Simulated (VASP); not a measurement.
# MgCd3O4 (Pm-3m) in VASP: single point with PBE

Aim: the single point of MgCd3O4 with PBE.

Everything below comes from runs of VASP 6.6.1. Logs are shortened: lines on timing, memory, paths and dates and some standing lists are left out, and cuts for length are marked.

**1. The cell of the first run**

The structure is cubic, space group Pm-3m (No. 221). Conventional cell: a = 4.680 Å, b = 4.680 Å, c = 4.680 Å, α = 90.00°, β = 90.00°, γ = 90.00°. Mg (site symmetry m-3m) has 6 O at 2.34 Å within 3.1 Å. Within 3.1 Å of Cd (site symmetry 4/mmm) lie 6 O at 2.34 Å. Within 3.1 Å of O (site symmetry 4/mmm) lie 2 Mg at 2.34 Å and 4 Cd at 2.34 Å. Within 3.1 Å of O (site symmetry m-3m) lie 6 Cd at 2.34 Å.

**2. Single point, PBE**

INCAR reads:

```
SYSTEM = MgCd3O4
PREC = Accurate ; ENCUT = 840
EDIFF = 1E-6 ; ISMEAR = 0
SIGMA = 0.1 ; LREAL = .FALSE.
LASPH = .TRUE. ; NELM = 120
ALGO = Normal ; ISIF = 2
LWAVE = .FALSE. ; LCHARG = .FALSE.
GGA = PE ; NBANDS = 57
GGA_COMPAT = .FALSE.
```

KPOINTS reads:

```
regular mesh
0
G
  8 8 8
  0 0 0
```

POSCAR reads:

```
MgCd3O4
1.0
    4.6800470188      0.0000000000      0.0000000000
    0.0000000000      4.6800470188      0.0000000000
    0.0000000000      0.0000000000      4.6800470188
Mg Cd O
1 3 4
Direct
    0.5000000000      0.5000000000      0.5000000000
    0.5000000000      0.0000000000      0.0000000000
    0.0000000000      0.0000000000      0.5000000000
    0.0000000000      0.5000000000      0.0000000000
    0.0000000000      0.5000000000      0.5000000000
    0.5000000000      0.5000000000      0.0000000000
    0.0000000000      0.0000000000      0.0000000000
    0.5000000000      0.0000000000      0.5000000000
```

Potentials or basis: VASP PAW PBE potentials, release 64 (Mg_sv, Cd_sv_GW, O).

Launch:

```bash
cat potpaw_PBE.64/Mg_sv/POTCAR potpaw_PBE.64/Cd_sv_GW/POTCAR potpaw_PBE.64/O/POTCAR > POTCAR
mpirun -np 1 vasp_std > vasp.out
```

OUTCAR:

```text
SYSTEM = MgCd3O4
   PREC = Accurate
   ENCUT = 840
   EDIFF = 1E-6
   ISMEAR = 0
   LREAL = .FALSE.
   LASPH = .TRUE.
   NELM = 120
   ISIF = 2
   GGA = PE

 ion  position               nearest neighbor table
   1  0.500  0.500  0.500-
   2  0.500  0.000  0.000-
   3  0.000  0.000  0.500-
   4  0.000  0.500  0.000-
   5  0.000  0.500  0.500-
   6  0.500  0.500  0.000-
   7  0.000  0.000  0.000-
   8  0.500  0.000  0.500-

  LATTYP: Found a simple cubic cell.
 ALAT       =     4.6800470188

  Lattice vectors:

 A1 = (   4.6800470188,   0.0000000000,   0.0000000000)
 A2 = (   0.0000000000,   4.6800470188,   0.0000000000)
 A3 = (   0.0000000000,   0.0000000000,   4.6800470188)

Analysis of symmetry for initial positions (statically):
=====================================================================
 Subroutine PRICEL returns:
 Original cell was already a primitive cell.

 Routine SETGRP: Setting up the symmetry group for a
 simple cubic supercell.

 Subroutine GETGRP returns: Found 48 space group operations
 (whereof 48 operations were pure point group operations)
 out of a pool of 48 trial point group operations.

The static configuration has the point symmetry O_h .

Analysis of symmetry for dynamics (positions and initial velocities):
=====================================================================
 Subroutine PRICEL returns:
 Original cell was already a primitive cell.

 Routine SETGRP: Setting up the symmetry group for a
 simple cubic supercell.

 Subroutine GETGRP returns: Found 48 space group operations
 (whereof 48 operations were pure point group operations)
 out of a pool of 48 trial point group operations.

The dynamic configuration has the point symmetry O_h .

 Subroutine INISYM returns: Found 48 space group operations
 (whereof 48 operations are pure point group operations),
 and found     1 'primitive' translations

----------------------------------------------------------------------------------------

                                     Primitive cell

  volume of cell :     102.5063

  direct lattice vectors                    reciprocal lattice vectors
     4.680047019  0.000000000  0.000000000     0.213673067  0.000000000  0.000000000
     0.000000000  4.680047019  0.000000000     0.000000000  0.213673067  0.000000000
     0.000000000  0.000000000  4.680047019     0.000000000  0.000000000  0.213673067

  length of vectors
     4.680047019  4.680047019  4.680047019     0.213673067  0.213673067  0.213673067

  position of ions in fractional coordinates (direct lattice)
     0.500000000  0.500000000  0.500000000
     0.500000000  0.000000000  0.000000000
     0.000000000  0.000000000  0.500000000
     0.000000000  0.500000000  0.000000000
     0.000000000  0.500000000  0.500000000
     0.500000000  0.500000000  0.000000000
     0.000000000  0.000000000  0.000000000
     0.500000000  0.000000000  0.500000000

  ion indices of the primitive-cell ions
   primitive index   ion index
                 1           1
                 2           2
                 3           3
                 4           4
                 5           5
                 6           6
                 7           7
                 8           8

----------------------------------------------------------------------------------------

 KPOINTS: regular mesh

Automatic generation of k-mesh.
 Grid dimensions read from file:
 generate k-points for:    8    8    8

 Generating k-lattice:

  Cartesian coordinates                     Fractional coordinates (reciprocal lattice)
     0.026709133  0.000000000  0.000000000     0.125000000  0.000000000  0.000000000
     0.000000000  0.026709133  0.000000000     0.000000000  0.125000000  0.000000000
     0.000000000  0.000000000  0.026709133     0.000000000  0.000000000  0.125000000

  Length of vectors
     0.026709133  0.026709133  0.026709133

  Shift w.r.t. Gamma in fractional coordinates (k-lattice)
     0.000000000  0.000000000  0.000000000

 Subroutine IBZKPT returns following result:
 ===========================================

 Found     35 irreducible k-points:

 Following reciprocal coordinates:
            Coordinates               Weight
  0.000000  0.000000  0.000000      1.000000
  0.125000  0.000000  0.000000      6.000000
  0.250000  0.000000  0.000000      6.000000
  0.375000  0.000000  0.000000      6.000000
  0.500000  0.000000  0.000000      3.000000
  0.125000  0.125000  0.000000     12.000000
[... 16 lines left out ...]
  0.375000  0.375000  0.125000     24.000000
  0.500000  0.375000  0.125000     24.000000
 [... further k-points ...]
   k-points           NKPTS =     35   k-points in BZ     NKDIM =     35   number of bands    NBANDS=     57
   number of dos      NEDOS =    301   number of ions     NIONS =      8
   total plane-waves  NPLWV = 110592
   dimension x,y,z NGX =    48 NGY =   48 NGZ =   48
   dimension x,y,z NGXF=    96 NGYF=   96 NGZF=   96
   ions per type =               1   3   4
   NGX,Y,Z   is equivalent  to a cutoff of  17.05, 17.05, 17.05 a.u.
   NGXF,Y,Z  is equivalent  to a cutoff of  34.10, 34.10, 34.10 a.u.
 SYSTEM =  MgCd3O4
   PREC   = accura    normal or accurate (medium, high low for compatibility)
   ISTART =      0    job   : 0-new  1-cont  2-samecut
   ICHARG =      2    charge: 1-file 2-atom 10-const
   ISPIN  =      1    spin polarized calculation?
   LNONCOLLINEAR =      F non collinear calculations
   LSORBIT =      F    spin-orbit coupling
   LASPH  =      T    aspherical Exc in radial PAW
   ENCUT  =  840.0 eV  61.74 Ry    7.86 a.u.  11.06 11.06 11.06*2*pi/ulx,y,z
   NELM   =    120;   NELMIN=  2; NELMDL= -5     # of ELM steps
   EDIFF  = 0.1E-05   stopping-criterion for ELM
   LREAL  =      F    real-space projection
   EDIFFG = 0.1E-04   stopping-criterion for IOM
   NSW    =      0    number of steps for IOM
   IBRION =     -1    ionic relax: 0-MD 1-quasi-New 2-CG
   NFREE  =      0    steps in history (QN), initial steepest desc. (CG)
   ISIF   =      2    stress and relaxation
   ISYM   =      2    0-nonsym 1-usesym 2-fastsym
   POTIM  = 0.5000    time-step for ionic-motion
   TEBEG  =    0.0;   TEEND  =   0.0 temperature during run
   PSTRESS=    0.0 pullay stress
   NELECT =      94.0000    total number of electrons
   NUPDOWN=      -1.0000    fix difference up-down
   EMIN   =  10.00;   EMAX   =-10.00  energy-range for DOS
   EFERMI =   0.00;   METHOD = LEGACY
   ISMEAR =     0;   SIGMA  =   0.10  broadening in eV -4-tet -1-fermi 0-gaus
   EFERMI_NEDOS =   21; number of points for ismear=-14 and -15
   IALGO  =     38    algorithm
   IMIX   =      4    mixing-type and parameters
     AMIX     =   0.40;   BMIX     =  1.00
     AMIX_MAG =   1.60;   BMIX_MAG =  1.00
  volume/ion in A,a.u.               =      12.81        86.47
  Fermi-wavevector in a.u.,A,eV,Ry     =   1.590501  3.005611 34.418561  2.529693
  Thomas-Fermi vector in A             =   2.689186
   LORBIT       =      0    0 simple, 1 ext, 2 COOP (PROOUT), +10 PAW based schemes
   GGA     = PE    functional components
   LHFCALC =     F    Hartree Fock is set to
   AEXX    =    0.0000 exact exchange contribution
   IVDW    =     0    specifies the selected vdW correction
   LEPSILON=     F    determine dielectric tensor
   LRPA    =     F    only Hartree local field effects (RPA)
 non-spin polarized calculation
 Gauss-broadening in eV      SIGMA  =   0.10
  energy-cutoff  :      840.00
  volume of cell :      102.51
 maximum number of plane-waves:      5702
 NGX is ok and might be reduce to    48

 number of electron      94.0000018 magnetization

 Free energy of the ion-electron system (eV)
  ---------------------------------------------------
  ext. energy  EPLUGINS =         0.00000000
  ---------------------------------------------------
  free energy    TOTEN  =       -34.70196318 eV

  energy without entropy =      -34.70136084  energy(sigma->0) =      -34.70166201

 E-fermi :   4.5082     XC(G=0): -11.4639

 val. band max:        4.4158341396   @ k =   0.5000   0.5000   0.5000
 cond. band min:       4.8840418526   @ k =   0.1250   0.0000   0.0000
 fundamental gap:      0.4682077130
 Fermi energy:         4.5081619631

 k-point     1 :       0.0000    0.0000    0.0000
  band No.  band energies     occupation
      1     -96.0778      2.00000
      2     -96.0767      2.00000
      3     -96.0767      2.00000
      4     -70.2457      2.00000
      5     -57.1742      2.00000
      6     -57.1742      2.00000
[... 49 lines left out ...]
     56      14.4349      0.00000
     57      14.4349      0.00000

 k-point     2 :       0.1250    0.0000    0.0000
  band No.  band energies     occupation
      1     -96.0777      2.00000
      2     -96.0767      2.00000
      3     -96.0766      2.00000
      4     -70.2455      2.00000
      5     -57.1739      2.00000
      6     -57.1739      2.00000
[... 49 lines left out ...]
     56      14.2422      0.00000
     57      14.4802      0.00000

 k-point     3 :       0.2500    0.0000    0.0000
  band No.  band energies     occupation
      1     -96.0776      2.00000
      2     -96.0768      2.00000
      3     -96.0767      2.00000
      4     -70.2456      2.00000
      5     -57.1733      2.00000
      6     -57.1733      2.00000
[... 1194 lines left out ...]
      1     -96.0772      2.00000
      2     -96.0770      2.00000
      3     -96.0769      2.00000
      4     -70.2456      2.00000
      5     -57.1740      2.00000
      6     -57.1725      2.00000
[... 49 lines left out ...]
     56      13.9858      0.00000
     57      14.5287      0.00000

 k-point    24 :       0.5000    0.3750    0.1250
  band No.  band energies     occupation
      1     -96.0772      2.00000
      2     -96.0770      2.00000
      3     -96.0769      2.00000
      4     -70.2456      2.00000
      5     -57.1737      2.00000
      6     -57.1731      2.00000
[... 49 lines left out ...]
     56      13.7766      0.00000
     57      14.0460      0.00000

 [... further k-points ...]

------------------------ aborting loop because EDIFF is reached ----------------------------------------

  FORCE on cell =-STRESS in cart. coord.  units (eV):
  Direction    XX          YY          ZZ          XY          YZ          ZX
  --------------------------------------------------------------------------------------
  -------------------------------------------------------------------------------------
  Total       -0.1240516     -0.1240516     -0.1240516      0.0000000      0.0000000      0.0000000
  in kB       -1.9389308     -1.9389308     -1.9389308      0.0000000      0.0000000      0.0000000
  external PRESSURE =      -1.9389308 kB  Pullay stress =       0.0000000 kB

 VOLUME and BASIS-vectors are now :
 -----------------------------------------------------------------------------
  energy-cutoff  :      840.00
  volume of cell :      102.51
      direct lattice vectors                 reciprocal lattice vectors
     4.680047019  0.000000000  0.000000000     0.213673067  0.000000000  0.000000000
     0.000000000  4.680047019  0.000000000     0.000000000  0.213673067  0.000000000
     0.000000000  0.000000000  4.680047019     0.000000000  0.000000000  0.213673067

 POSITION                                       TOTAL-FORCE (eV/Angst)
 -----------------------------------------------------------------------------------
      2.34002      2.34002      2.34002         0.000000      0.000000      0.000000
      2.34002      0.00000      0.00000         0.000000      0.000000      0.000000
      0.00000      0.00000      2.34002         0.000000      0.000000      0.000000
      0.00000      2.34002      0.00000         0.000000      0.000000      0.000000
      0.00000      2.34002      2.34002         0.000000      0.000000      0.000000
      2.34002      2.34002      0.00000         0.000000      0.000000      0.000000
      0.00000      0.00000      0.00000         0.000000      0.000000      0.000000
      2.34002      0.00000      2.34002         0.000000      0.000000      0.000000
 -----------------------------------------------------------------------------------
    total drift:                                0.000000      0.000000      0.000000

  FREE ENERGIE OF THE ION-ELECTRON SYSTEM (eV)
  ---------------------------------------------------
  free  energy   TOTEN  =       -34.7019631792 eV

  energy  without entropy=      -34.7013608442  energy(sigma->0) =      -34.70166201
```

It took 7.4 min on 1 thread of Intel Xeon 6975P-C (Granite Rapids), shared host; peak memory 0.58 GiB.

What came out:

| Quantity | Value |
| --- | --- |
| Free energy | -34.7020 eV |
| Pressure | -0.2 GPa |
| Band gap on the k mesh | zero (bands 47 and 48 overlap by 0.14 eV) |

Caveat: semilocal functionals underestimate gaps, and a narrow one can read as zero.

The gap in the log of VASP goes by the Fermi energy; the results here count the filled bands.